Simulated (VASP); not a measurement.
Write the native input for VASP 6.6.1 that does the following.

* Task: single point
* Functional: r2SCAN
* Potentials or basis: VASP PAW PBE potentials, release 64 (B_h, N_h)
* Cutoff: 1460 eV
* k mesh: 12 × 12 × 12
* Occupations: gaussian, width 0.05 eV
* Spin: no spin polarisation
* Dipole correction: no
* Further INCAR settings: ALGO = Normal; EDIFF = 1e-06; NBANDS = 11

Crystal: BN.

```
B N
1.0
     0.00000    1.78581    1.86739
     1.78581    0.00000    1.86739
     1.78581    1.78581    0.00000
B N
1 1
Direct
  0.00000 0.00000 0.00000
  0.75000 0.75000 0.75000
```

This cell differs from its parent crystal: strain -0.015 along x and y, +0.030 along z.

These files were run (other wordings do the same):

POSCAR

```
BN
1.0
    0.0000000000      1.7858059850      1.8673910300
    1.7858059850      0.0000000000      1.8673910300
    1.7858059850      1.7858059850      0.0000000000
B N
1 1
Direct
    0.0000000000      0.0000000000      0.0000000000
    0.7500000000      0.7500000000      0.7500000000
```

INCAR.step1

```
PREC = Accurate
ENCUT = 1460
ISMEAR = 0
SIGMA = 0.05
LREAL = False
LASPH = True
NELM = 120
NBANDS = 11
GGA = PE
ALGO = Normal
EDIFF = 1E-5
LWAVE = True
LCHARG = False
GGA_COMPAT = False
```

INCAR.step2

```
PREC = Accurate
ENCUT = 1460
EDIFF = 1E-6
ISMEAR = 0
SIGMA = 0.05
LREAL = False
LASPH = True
NELM = 120
ALGO = Normal
ISIF = 2
LWAVE = False
LCHARG = True
METAGGA = R2SCAN
LMIXTAU = True
LELF = True
LVHAR = True
NBANDS = 11
ISTART = 1
GGA_COMPAT = False
```

KPOINTS

```
Automatic mesh
0
Gamma
  12 12 12
```

Potentials or basis: VASP PAW PBE potentials, release 64 (B_h, N_h).

The run is started by

```console
$ cat potpaw_PBE.64/B_h/POTCAR potpaw_PBE.64/N_h/POTCAR > POTCAR
$ cp INCAR.step1 INCAR
$ mpirun -np 1 vasp_std > vasp.out
$ cp INCAR.step2 INCAR
$ mpirun -np 1 vasp_std > vasp.out
```

Results of the run:

* Pressure: -5.3 GPa
* Band gap on the k mesh: 4.57 eV (least direct gap 9.26 eV)

Caveat: the cell differs from its parent crystal (strain -0.015 along x and y, +0.030 along z); the stress differs along the axes, from -26 to 5 GPa; the PAW data sets were made with another functional, which shifts forces and pressure a little.

Wall time 4.1 min on 1 thread of Intel(R) Xeon(R) Platinum 8259CL CPU @ 2.50GHz (Skylake/Cascade Lake), on a shared host, peak memory 0.24 GiB.
